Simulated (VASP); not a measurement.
A run of VASP 6.6.1:

Contents of INCAR:

```
ALGO = Normal ; EDIFF = 1E-6
ENCUT = 520 ; GGA = PE
ISIF = 2 ; ISMEAR = 0
LASPH = T ; LCHARG = T
LELF = T ; LREAL = F
LVHAR = T ; LWAVE = F
NBANDS = 30 ; NELM = 100
PREC = Accurate ; SIGMA = 0.1
```

File KPOINTS:

```
k-points
0
Gamma
  4 4 4
```

The input POSCAR:

```
SiO
1.0
    4.7764284325      0.0000000000      0.0000000000
    0.0000000000      4.7764284325      0.0000000000
    0.0000000000      0.0000000000      4.7764284325
Si O
4 4
Direct
    0.0308770635      0.0308770635      0.0308770635
    0.4691229365      0.9691229365      0.5308770635
    0.5308770635      0.4691229365      0.9691229365
    0.9691229365      0.5308770635      0.4691229365
    0.8334430749      0.8334430749      0.8334430749
    0.6665569251      0.1665569251      0.3334430749
    0.3334430749      0.6665569251      0.1665569251
    0.1665569251      0.3334430749      0.6665569251
```

Potentials or basis: VASP PAW PBE potentials, release 64 (Si, O).

Launch:

```sh
$ cat potpaw_PBE.64/Si/POTCAR potpaw_PBE.64/O/POTCAR > POTCAR
$ mpirun -np 1 vasp_std > vasp.out
```

Hardware: 1 thread of Intel(R) Xeon(R) 6975P-C (Granite Rapids), on a shared host.

Problem. Estimate the wall time of this run.

Solution. It took 16 s on 1 thread of Intel(R) Xeon(R) 6975P-C (Granite Rapids) (shared host), peak memory 0.2 GiB. Counts: scf iterations 14, k points 11.
